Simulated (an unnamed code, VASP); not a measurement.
Two plane-wave programs on AlGaN2

```
CELL_PARAMETERS angstrom
3.25333 0.00000 0.00000
0.00000 3.25333 0.00000
0.00000 0.00000 4.18021
ATOMIC_POSITIONS crystal
Al 0.50000 0.50000 0.50000
Ga 0.00000 0.00000 0.00000
N 0.50000 0.00000 0.73853
N 0.00000 0.50000 0.26147
```

Alike in both runs: functional LDA; k mesh 8 × 8 × 6; occupations gaussian, width 0.05 eV; no spin polarisation.

The unnamed code relaxed the structure, and its values are those at the end. VASP's run is a single point on that final structure, the one shown.

|  | VASP | unnamed code |
| --- | --- | --- |
| version | VASP 6.6.1 | unnamed code |
| potentials or method | VASP PAW LDA potentials, release 64 (Al, Ga_d, N), cutoff 520 eV | scalar-relativistic, plane waves, PAW |
| valence electrons in the cell | 26 | 26 |

```tsv
	VASP	unnamed code	unnamed code less VASP
gap on the k mesh at the Fermi level (eV)	2.74	2.73	-0.009
least direct gap on the mesh (eV)	2.74	2.73	-0.009
pressure (GPa)	-7.5	-8.2	-0.75
rms of the force components (eV/Å)	0.011	0.000	-0.0110
```

LDA's correlation is that of Perdew and Zunger in VASP and of Perdew and Wang (1992) in the unnamed code. The unnamed code's warnings: stress scf threshold loose.

Run times:

|  | unnamed code | VASP |
| --- | --- | --- |
| wall time | 17 s | not given |
| run on | 1 thread | 1 core |
| processor | AMD EPYC 7R43 (Zen 3) | Intel Xeon 6975P-C |
| launch command | `dft run input.yaml --threads 1 --pin off --max-ram 2048MiB --backend cpu --events-out ev --progress --plain --runs-dir out` | `mpirun -np 1 vasp_std > vasp.out` |

Each time is that of a single run on a shared host, so it is rough. The unnamed code's time covers its whole relaxation, of 4 steps. The unnamed code was a development build.
